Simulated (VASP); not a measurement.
# Mo3W (P4/mmm) in VASP: notebook

The runs below take Mo3W through single point, with PBE.

All numbers are computed with VASP 6.6.1; they aren't measurements. Logs are shortened: lines on timing, memory, paths and dates and some standing lists are left out, and cuts for length are marked.

## Step 1: The cell of the first run

Symmetry: P4/mmm, No. 123, tetragonal system. Conventional cell: a = 4.477 Å, b = 4.477 Å, c = 3.176 Å, α = 90.00°, β = 90.00°, γ = 90.00°. Within 3.6 Å of Mo (site symmetry 4/mmm) lie 10 Mo at 2.74 to 3.18 Å and 4 W at 3.17 Å. Mo (site symmetry mmm) has 10 Mo at 2.74 to 3.18 Å and 4 W at 2.74 Å within 3.6 Å. W (site symmetry 4/mmm) has 12 Mo at 2.74 to 3.17 Å and 2 W at 3.18 Å within 3.6 Å.

The cell was generated, and may not be a known phase.

## Step 2: Single point, PBE

The input, INCAR:

```
SYSTEM = Mo3W
  PREC = Accurate
  ENCUT = 500
  EDIFF = 1E-6
  ISMEAR = 0
  SIGMA = 0.2
  LREAL = .False.
  LASPH = .True.
  NELM = 120
  ALGO = Normal
  ISIF = 2
  LWAVE = .False.
  LCHARG = .True.
  GGA = PE
  LELF = .True.
  LVHAR = .True.
  NBANDS = 36
  GGA_COMPAT = .False.
```

The input, KPOINTS:

```
Automatic mesh
0
Gamma
  4 4 5
  0 0 0
```

The input, POSCAR:

```
Mo3W
1.0
    4.4769975936      0.0000000000      0.0000000000
    0.0000000000      4.4769975936      0.0000000000
    0.0000000000      0.0000000000      3.1758105152
Mo W
3 1
Direct
    0.5000000000      0.5000000000      0.0000000000
    0.0000000000      0.5000000000      0.5000000000
    0.5000000000      0.0000000000      0.5000000000
    0.0000000000      0.0000000000      0.0000000000
```

Potentials or basis: VASP PAW PBE potentials, release 64 (Mo_sv, W_sv).

Started as:

```sh
cat potpaw_PBE.64/Mo_sv/POTCAR potpaw_PBE.64/W_sv/POTCAR > POTCAR
mpirun -np 1 vasp_std > vasp.out
```

OUTCAR:

```text
SYSTEM = Mo3W
   PREC = Accurate
   ENCUT = 500
   EDIFF = 1E-6
   ISMEAR = 0
   LREAL = .False.
   LASPH = .True.
   NELM = 120
   ISIF = 2
   GGA = PE

 ion  position               nearest neighbor table
   1  0.500  0.500  0.000-   2 2.74   3 2.74   2 2.74   3 2.74   3 2.74   3 2.74   2 2.74   2 2.74
                             4 3.17   4 3.17   4 3.17   4 3.17
   2  0.000  0.500  0.500-   1 2.74   4 2.74   1 2.74   4 2.74   4 2.74   4 2.74   1 2.74   1 2.74
                             3 3.17   3 3.17   3 3.17   3 3.17
   3  0.500  0.000  0.500-   1 2.74   4 2.74   1 2.74   4 2.74   1 2.74   1 2.74   4 2.74   4 2.74
                             2 3.17   2 3.17   2 3.17   2 3.17
   4  0.000  0.000  0.000-   2 2.74   3 2.74   2 2.74   3 2.74   2 2.74   2 2.74   3 2.74   3 2.74
                             1 3.17   1 3.17   1 3.17   1 3.17

  LATTYP: Found a simple tetragonal cell.
 ALAT       =     4.4769975936
 C/A-ratio  =     0.7093616757

  Lattice vectors:

 A1 = (   4.4769975936,   0.0000000000,   0.0000000000)
 A2 = (   0.0000000000,   4.4769975936,   0.0000000000)
 A3 = (   0.0000000000,   0.0000000000,   3.1758105152)

Analysis of symmetry for initial positions (statically):
=====================================================================
 Subroutine PRICEL returns:
 Original cell was already a primitive cell.

 Routine SETGRP: Setting up the symmetry group for a
 simple tetragonal supercell.

 Subroutine GETGRP returns: Found 16 space group operations
 (whereof 16 operations were pure point group operations)
 out of a pool of 16 trial point group operations.

The static configuration has the point symmetry D_4h.

Analysis of symmetry for dynamics (positions and initial velocities):
=====================================================================
 Subroutine PRICEL returns:
 Original cell was already a primitive cell.

 Routine SETGRP: Setting up the symmetry group for a
 simple tetragonal supercell.

 Subroutine GETGRP returns: Found 16 space group operations
 (whereof 16 operations were pure point group operations)
 out of a pool of 16 trial point group operations.

The dynamic configuration has the point symmetry D_4h.

 Subroutine INISYM returns: Found 16 space group operations
 (whereof 16 operations are pure point group operations),
 and found     1 'primitive' translations

----------------------------------------------------------------------------------------

                                     Primitive cell

  volume of cell :      63.6544

  direct lattice vectors                    reciprocal lattice vectors
[... 86 lines left out ...]
   EDIFFG = 0.1E-04   stopping-criterion for IOM
   NSW    =      0    number of steps for IOM
   IBRION =     -1    ionic relax: 0-MD 1-quasi-New 2-CG
   NFREE  =      0    steps in history (QN), initial steepest desc. (CG)
   ISIF   =      2    stress and relaxation
   ISYM   =      2    0-nonsym 1-usesym 2-fastsym
   POTIM  = 0.5000    time-step for ionic-motion
   TEBEG  =    0.0;   TEEND  =   0.0 temperature during run
   PSTRESS=    0.0 pullay stress
   NELECT =      56.0000    total number of electrons
   NUPDOWN=      -1.0000    fix difference up-down
   EMIN   =  10.00;   EMAX   =-10.00  energy-range for DOS
   EFERMI =   0.00;   METHOD = LEGACY
   ISMEAR =     0;   SIGMA  =   0.20  broadening in eV -4-tet -1-fermi 0-gaus
   EFERMI_NEDOS =   21; number of points for ismear=-14 and -15
   IALGO  =     38    algorithm
   IMIX   =      4    mixing-type and parameters
     AMIX     =   0.40;   BMIX     =  1.00
     AMIX_MAG =   1.60;   BMIX_MAG =  1.00
  volume/ion in A,a.u.               =      15.91       107.39
  Fermi-wavevector in a.u.,A,eV,Ry     =   1.568657  2.964332 33.479661  2.460686
  Thomas-Fermi vector in A             =   2.670656
   LORBIT       =      0    0 simple, 1 ext, 2 COOP (PROOUT), +10 PAW based schemes
   GGA     = PE    functional components
   LHFCALC =     F    Hartree Fock is set to
   AEXX    =    0.0000 exact exchange contribution
   IVDW    =     0    specifies the selected vdW correction
   LEPSILON=     F    determine dielectric tensor
   LRPA    =     F    only Hartree local field effects (RPA)
 non-spin polarized calculation
 Gauss-broadening in eV      SIGMA  =   0.20
  energy-cutoff  :      500.00
  volume of cell :       63.65
 maximum number of plane-waves:      1640
 NGX is ok and might be reduce to    36
   NGX = 17   NGY = 17   NGZ = 11

 number of electron      56.0000004 magnetization

 Free energy of the ion-electron system (eV)
  ---------------------------------------------------
  ext. energy  EPLUGINS =         0.00000000
  ---------------------------------------------------
  free energy    TOTEN  =       -45.74454678 eV

  energy without entropy =      -45.70135920  energy(sigma->0) =      -45.72295299

 E-fermi :  12.0658     XC(G=0): -13.3754

 val. band max:       12.0578079188   @ k =   0.5000   0.2500   0.0000
 cond. band min:      12.2202216107   @ k =   0.0000   0.0000   0.4000
 fundamental gap:      0.1624136920
 Fermi energy:        12.0658153939

 k-point     1 :       0.0000    0.0000    0.0000
  band No.  band energies     occupation
      1     -62.0622      2.00000
      2     -49.1508      2.00000
      3     -48.9188      2.00000
      4     -48.8426      2.00000
      5     -26.3604      2.00000
      6     -26.3604      2.00000
[... 691 lines left out ...]
     35      15.2849      0.00000
     36      15.4130      0.00000

------------------------ aborting loop because EDIFF is reached ----------------------------------------

  FORCE on cell =-STRESS in cart. coord.  units (eV):
  Direction    XX          YY          ZZ          XY          YZ          ZX
  --------------------------------------------------------------------------------------
  -------------------------------------------------------------------------------------
  Total        0.1841484      0.1841484      0.2014637      0.0000000     -0.0000000      0.0000000
  in kB        4.6350050      4.6350050      5.0708298      0.0000000     -0.0000000      0.0000000
  external PRESSURE =       4.7802799 kB  Pullay stress =       0.0000000 kB

 VOLUME and BASIS-vectors are now :
 -----------------------------------------------------------------------------
  energy-cutoff  :      500.00
  volume of cell :       63.65
      direct lattice vectors                 reciprocal lattice vectors
     4.476997594  0.000000000  0.000000000     0.223363980  0.000000000  0.000000000
     0.000000000  4.476997594  0.000000000     0.000000000  0.223363980  0.000000000
     0.000000000  0.000000000  3.175810515     0.000000000  0.000000000  0.314880247

 POSITION                                       TOTAL-FORCE (eV/Angst)
 -----------------------------------------------------------------------------------
      2.23850      2.23850      0.00000         0.000000      0.000000      0.000000
      0.00000      2.23850      1.58791         0.000000      0.000000      0.000000
      2.23850      0.00000      1.58791         0.000000      0.000000      0.000000
      0.00000      0.00000      0.00000         0.000000      0.000000      0.000000
 -----------------------------------------------------------------------------------
    total drift:                                0.000000      0.000000      0.000000

  FREE ENERGIE OF THE ION-ELECTRON SYSTEM (eV)
  ---------------------------------------------------
  free  energy   TOTEN  =       -45.7445467755 eV

  energy  without entropy=      -45.7013591972  energy(sigma->0) =      -45.72295299
```

stdout:

```text
POSCAR found type information on POSCAR MoW
 POSCAR found :  2 types and       4 ions
 scaLAPACK will be used
 LDA part: xc-table for (Slater+PW92), standard interpolation
 POSCAR, INCAR and KPOINTS ok, starting setup
 FFT: planning ... GRIDC
 FFT: planning ... GRID_SOFT
 FFT: planning ... GRID
 WAVECAR not read
 entering main loop
```

Wall time 33 s (1 thread of Intel Xeon 8481C, shared host); peak memory 0.19 GiB.

Results:

```
Free energy            : -45.7445 eV
Pressure               : 0.5 GPa
Band gap on the k mesh : zero (bands 28 and 29 overlap by 1.98 eV)
```

Levels at points of the mesh, in eV from the Fermi level:
```tsv
k point	band 25	band 26	band 27	band 28	band 29	band 30	band 31	band 32
(0.00, 0.00, 0.00)	-1.31	-1.28	1.36	1.36	1.62	1.68	1.77	2.03
(0.50, 0.00, 0.00)	-1.64	-1.58	-0.83	-0.67	0.24	0.36	0.98	1.12
(0.50, 0.50, 0.00)	-0.72	-0.64	-0.64	-0.64	-0.62	-0.55	-0.55	-0.35
```

Caveat: the k points lie up to 0.40 Å⁻¹ apart, too coarse for converged energies and pressures of a metal; spin-orbit coupling is left out, which moves the levels of the heavy elements.

## Step 3: Single point, PBE

This run uses another cell than the first one, of 15.87 Å³/atom.

The input, INCAR:

```
SYSTEM = Mo3W
PREC = Accurate ; ENCUT = 500
EDIFF = 1E-6 ; ISMEAR = 0
SIGMA = 0.2 ; LREAL = .False.
LASPH = .True. ; NELM = 120
ALGO = Normal ; ISIF = 2
LWAVE = .False. ; LCHARG = .False.
GGA = PE ; NBANDS = 36
GGA_COMPAT = .False.
```

The input, KPOINTS:

```
regular mesh
0
Gamma
  6 6 3
  0 0 0
```

The input, POSCAR:

```
Mo3W
1.0
    3.1666219951      0.0000000000      0.0000000000
    0.0000000000      3.1666219951      0.0000000000
    0.0000000000      0.0000000000      6.3319915627
Mo W
3 1
Direct
    0.5000000000      0.5000000000      0.7494843241
    0.0000000000      0.0000000000      0.5000000000
    0.5000000000      0.5000000000      0.2505156759
    0.0000000000      0.0000000000      0.0000000000
```

Potentials or basis: VASP PAW PBE potentials, release 64 (Mo_sv, W_sv).

Started as:

```sh
cat potpaw_PBE.64/Mo_sv/POTCAR potpaw_PBE.64/W_sv/POTCAR > POTCAR
mpirun -np 1 vasp_std > vasp.out
```

OUTCAR:

```text
SYSTEM = Mo3W
   PREC = Accurate
   ENCUT = 500
   EDIFF = 1E-6
   ISMEAR = 0
   LREAL = .False.
   LASPH = .True.
   NELM = 120
   ISIF = 2
   GGA = PE

 ion  position               nearest neighbor table
   1  0.500  0.500  0.749-   2 2.74   2 2.74   2 2.74   2 2.74   4 2.74   4 2.74   4 2.74   4 2.74
                             3 3.16   3 3.17
   2  0.000  0.000  0.500-   1 2.74   3 2.74   1 2.74   3 2.74   1 2.74   3 2.74   1 2.74   3 2.74
                             4 3.17   4 3.17
   3  0.500  0.500  0.251-   2 2.74   2 2.74   2 2.74   2 2.74   4 2.74   4 2.74   4 2.74   4 2.74
                             1 3.16   1 3.17
   4  0.000  0.000  0.000-   1 2.74   3 2.74   1 2.74   3 2.74   1 2.74   3 2.74   1 2.74   3 2.74
                             2 3.17   2 3.17

  LATTYP: Found a simple tetragonal cell.
 ALAT       =     3.1666219951
 C/A-ratio  =     1.9996044910

  Lattice vectors:

 A1 = (   3.1666219951,   0.0000000000,   0.0000000000)
 A2 = (   0.0000000000,   3.1666219951,   0.0000000000)
 A3 = (   0.0000000000,   0.0000000000,   6.3319915627)

Analysis of symmetry for initial positions (statically):
=====================================================================
 Subroutine PRICEL returns:
 Original cell was already a primitive cell.

 Routine SETGRP: Setting up the symmetry group for a
 simple tetragonal supercell.

 Subroutine GETGRP returns: Found 16 space group operations
 (whereof 16 operations were pure point group operations)
 out of a pool of 16 trial point group operations.

The static configuration has the point symmetry D_4h.

Analysis of symmetry for dynamics (positions and initial velocities):
=====================================================================
 Subroutine PRICEL returns:
 Original cell was already a primitive cell.

 Routine SETGRP: Setting up the symmetry group for a
 simple tetragonal supercell.

[... 120 lines left out ...]
   IALGO  =     38    algorithm
   IMIX   =      4    mixing-type and parameters
     AMIX     =   0.40;   BMIX     =  1.00
     AMIX_MAG =   1.60;   BMIX_MAG =  1.00
  volume/ion in A,a.u.               =      15.87       107.12
  Fermi-wavevector in a.u.,A,eV,Ry     =   1.569977  2.966826 33.536011  2.464827
  Thomas-Fermi vector in A             =   2.671779
   LORBIT       =      0    0 simple, 1 ext, 2 COOP (PROOUT), +10 PAW based schemes
   GGA     = PE    functional components
   LHFCALC =     F    Hartree Fock is set to
   AEXX    =    0.0000 exact exchange contribution
   IVDW    =     0    specifies the selected vdW correction
   LEPSILON=     F    determine dielectric tensor
   LRPA    =     F    only Hartree local field effects (RPA)
 non-spin polarized calculation
 Gauss-broadening in eV      SIGMA  =   0.20
  energy-cutoff  :      500.00
  volume of cell :       63.49
 maximum number of plane-waves:      1636
 NGX is ok and might be reduce to    24
   NGX = 11   NGY = 11   NGZ = 23

 number of electron      56.0000012 magnetization

 Free energy of the ion-electron system (eV)
  ---------------------------------------------------
  ext. energy  EPLUGINS =         0.00000000
  ---------------------------------------------------
  free energy    TOTEN  =       -45.85675233 eV

  energy without entropy =      -45.82386104  energy(sigma->0) =      -45.84030669

 E-fermi :  12.1603     XC(G=0): -13.3877

 val. band max:       11.9405040990   @ k =   0.1667   0.1667   0.0000
 cond. band min:      12.2109222619   @ k =   0.5000   0.1667   0.0000
 fundamental gap:      0.2704181629
 Fermi energy:        12.1603439720

 k-point     1 :       0.0000    0.0000    0.0000
  band No.  band energies     occupation
      1     -62.0238      2.00000
      2     -49.0936      2.00000
      3     -48.8905      2.00000
      4     -48.7843      2.00000
      5     -26.2656      2.00000
      6     -26.1632      2.00000
[... 769 lines left out ...]
     35      14.7805      0.00000
     36      15.3305      0.00000

------------------------ aborting loop because EDIFF is reached ----------------------------------------

  FORCE on cell =-STRESS in cart. coord.  units (eV):
  Direction    XX          YY          ZZ          XY          YZ          ZX
  --------------------------------------------------------------------------------------
  -------------------------------------------------------------------------------------
  Total        0.1010653      0.1010653      0.1687603      0.0000000      0.0000000      0.0000000
  in kB        2.5502336      2.5502336      4.2584170      0.0000000      0.0000000      0.0000000
  external PRESSURE =       3.1196281 kB  Pullay stress =       0.0000000 kB

 VOLUME and BASIS-vectors are now :
 -----------------------------------------------------------------------------
  energy-cutoff  :      500.00
  volume of cell :       63.49
      direct lattice vectors                 reciprocal lattice vectors
     3.166621995  0.000000000  0.000000000     0.315793929  0.000000000  0.000000000
     0.000000000  3.166621995  0.000000000     0.000000000  0.315793929  0.000000000
     0.000000000  0.000000000  6.331991563     0.000000000  0.000000000  0.157928195

 POSITION                                       TOTAL-FORCE (eV/Angst)
 -----------------------------------------------------------------------------------
      1.58331      1.58331      4.74573        -0.000000     -0.000000     -0.010397
      0.00000      0.00000      3.16600        -0.000000     -0.000000      0.000000
      1.58331      1.58331      1.58626         0.000000      0.000000      0.010397
      0.00000      0.00000      0.00000        -0.000000     -0.000000      0.000000
 -----------------------------------------------------------------------------------
    total drift:                                0.000000     -0.000000      0.000000

  FREE ENERGIE OF THE ION-ELECTRON SYSTEM (eV)
  ---------------------------------------------------
  free  energy   TOTEN  =       -45.8567523346 eV

  energy  without entropy=      -45.8238610391  energy(sigma->0) =      -45.84030669
```

OSZICAR:

```text
N       E                     dE             d eps       ncg     rms          rms(c)
DAV:   1     0.673364999586E+03    0.67336E+03   -0.32928E+04  1440   0.166E+03
DAV:   2    -0.183369925570E+02   -0.69170E+03   -0.67725E+03  1548   0.529E+02
DAV:   3    -0.479346354160E+02   -0.29598E+02   -0.28517E+02  1812   0.106E+02
DAV:   4    -0.484851806467E+02   -0.55055E+00   -0.54706E+00  1744   0.133E+01
DAV:   5    -0.484912052145E+02   -0.60246E-02   -0.60217E-02  1680   0.146E+00    0.319E+01
DAV:   6    -0.462411585384E+02    0.22500E+01   -0.45414E+00  1536   0.144E+01    0.101E+01
DAV:   7    -0.458818935528E+02    0.35926E+00   -0.12957E+00  1612   0.695E+00    0.179E+00
DAV:   8    -0.458801748830E+02    0.17187E-02   -0.22879E-01  1696   0.268E+00    0.159E+00
DAV:   9    -0.458582171771E+02    0.21958E-01   -0.12117E-01  1664   0.206E+00    0.476E-01
DAV:  10    -0.458570689044E+02    0.11483E-02   -0.13875E-02  1800   0.791E-01    0.242E-01
DAV:  11    -0.458567508032E+02    0.31810E-03   -0.21047E-03  1904   0.317E-01    0.972E-02
DAV:  12    -0.458567564750E+02   -0.56718E-05   -0.23888E-04  1552   0.980E-02    0.398E-02
DAV:  13    -0.458567527810E+02    0.36940E-05   -0.31942E-05  1508   0.421E-02    0.150E-02
DAV:  14    -0.458567523346E+02    0.44639E-06   -0.21472E-06  1180   0.106E-02
   1 F= -.45856752E+02 E0= -.45840307E+02  d E =-.328913E-01
```

Wall time 41 s (1 thread of Intel Xeon 8481C, shared host); peak memory 0.19 GiB.

What came out:

| Property | Result |
| --- | --- |
| Free energy | -45.8568 eV |
| Pressure | 0.3 GPa |
| Largest force | 0.010 eV/Å |
| Band gap on the k mesh | zero (bands 28 and 29 overlap by 1.86 eV) |

Forces in eV/Å, atoms in the order of the input:
```
Mo   0.000  0.000 -0.010
Mo   0.000  0.000  0.000
Mo   0.000  0.000  0.010
W    0.000  0.000  0.000
```

Stress tensor (GPa, compression positive):
```
0.26 0.00 0.00
0.00 0.26 0.00
0.00 0.00 0.43
```

Caveat: spin-orbit coupling is left out, which moves the levels of the heavy elements.

## Step 4: Single point, PBE

The input, INCAR:

```
PREC = Accurate
ENCUT = 500
EDIFF = 1E-6
ISMEAR = 0
SIGMA = 0.2
LREAL = False
LASPH = True
NELM = 120
ALGO = Normal
ISIF = 2
LWAVE = False
LCHARG = False
GGA = PE
NBANDS = 36
GGA_COMPAT = False
```

The input, KPOINTS:

```
Automatic mesh
0
Gamma
  4 4 6
```

The input, POSCAR:

```
Mo3W
1.0
    4.4732998242      0.0000000000      0.0000000000
    0.0000000000      4.4732998242      0.0000000000
    0.0000000000      0.0000000000      3.1796938795
Mo W
3 1
Direct
    0.0000000000      0.0000000000      0.5000000000
    0.0000000000      0.5000000000      0.0000000000
    0.5000000000      0.0000000000      0.0000000000
    0.5000000000      0.5000000000      0.5000000000
```

Started as:

```sh
cat potpaw_PBE.64/Mo_sv/POTCAR potpaw_PBE.64/W_sv/POTCAR > POTCAR
mpirun -np 1 vasp_std > vasp.out
```

Run time: 29 s. Hardware: 1 thread of Intel Xeon 8481C, shared host; peak memory 0.2 GiB.

The run converged. Its results:

| Quantity | Value |
| --- | --- |
| Free energy | -45.7927 eV |
| Pressure | 0.5 GPa |
| Band gap on the k mesh | zero (bands 28 and 29 overlap by 2.17 eV) |

Levels at points of the mesh, in eV from the Fermi level:
| k point | band 25 | band 26 | band 27 | band 28 | band 29 | band 30 | band 31 | band 32 |
| --- | --- | --- | --- | --- | --- | --- | --- | --- |
| (0.00, 0.00, 0.00) | -1.37 | -1.31 | 1.33 | 1.33 | 1.60 | 1.62 | 1.75 | 2.01 |
| (0.50, 0.00, 0.00) | -1.68 | -1.62 | -0.89 | -0.73 | 0.20 | 0.32 | 0.94 | 1.10 |
| (0.50, 0.50, 0.00) | -0.77 | -0.69 | -0.68 | -0.68 | -0.68 | -0.60 | -0.60 | -0.39 |
| (0.00, 0.00, 0.50) | -2.65 | -2.65 | -0.67 | -0.67 | -0.52 | -0.52 | 0.83 | 1.08 |
| (0.50, 0.00, 0.50) | -2.00 | -1.91 | -1.86 | -1.75 | 1.19 | 1.24 | 1.50 | 1.61 |
| (0.50, 0.50, 0.50) | 1.10 | 1.29 | 1.29 | 1.49 | 1.49 | 1.67 | 1.67 | 1.77 |

Caveat: spin-orbit coupling is left out, which moves the levels of the heavy elements.

(Part 1 of 2 ends here.)

The gap in the log of VASP goes by the Fermi energy; the results here count the filled bands.